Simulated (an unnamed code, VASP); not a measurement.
# One calculation of BeH2, two programs

```
CELL_PARAMETERS angstrom
0.00000 1.97851 1.97851
1.97851 0.00000 1.97851
1.97851 1.97851 0.00000
ATOMIC_POSITIONS crystal
Be 0.00000 0.00000 0.00000
H 0.25000 0.25000 0.25000
H 0.75000 0.75000 0.75000
```

Change from the starting cell: species swapped into the Sn2Ir type (Fm-3m, No. 225).

Alike in both runs: functional PBE; k mesh 6 × 6 × 6; occupations gaussian, width 0.15 eV; no spin polarisation.

The unnamed code relaxed the structure, and its values are those at the end. VASP's run is a single point on that final structure, the one shown.

```csv
,VASP,unnamed code
version,VASP 6.6.1,unnamed code
potentials or method,"VASP PAW PBE potentials, release 64 (Be, H), cutoff 600 eV","scalar-relativistic, plane waves, PAW"
valence electrons in the cell,4,4
```

|  | VASP | unnamed code | unnamed code less VASP |
| --- | --- | --- | --- |
| gap on the k mesh at the Fermi level (eV) | none | none | - |
| pressure (GPa) | -0.5 | -0.5 | 0.00 |

A gap of «none» marks a metal or a gap that the smearing closes.

The k mesh is coarse, so the values compare programs but aren't converged.

Time and hardware:

|  | unnamed code | VASP |
| --- | --- | --- |
| wall time | 1.6 s | not given |
| run on | 1 thread | 1 core |
| processor | Intel Xeon 6975P-C (Granite Rapids) | Intel Xeon 8259CL |
| launch command | `dft run input.yaml --threads 1 --pin off --max-ram 2560MiB --backend cpu --events-out ev --progress --plain --runs-dir out` | `mpirun -np 1 vasp_std > vasp.out` |

Each time is that of a single run on a shared host, so it is rough. The unnamed code's time covers its whole relaxation, of 5 steps. The unnamed code was a development build.
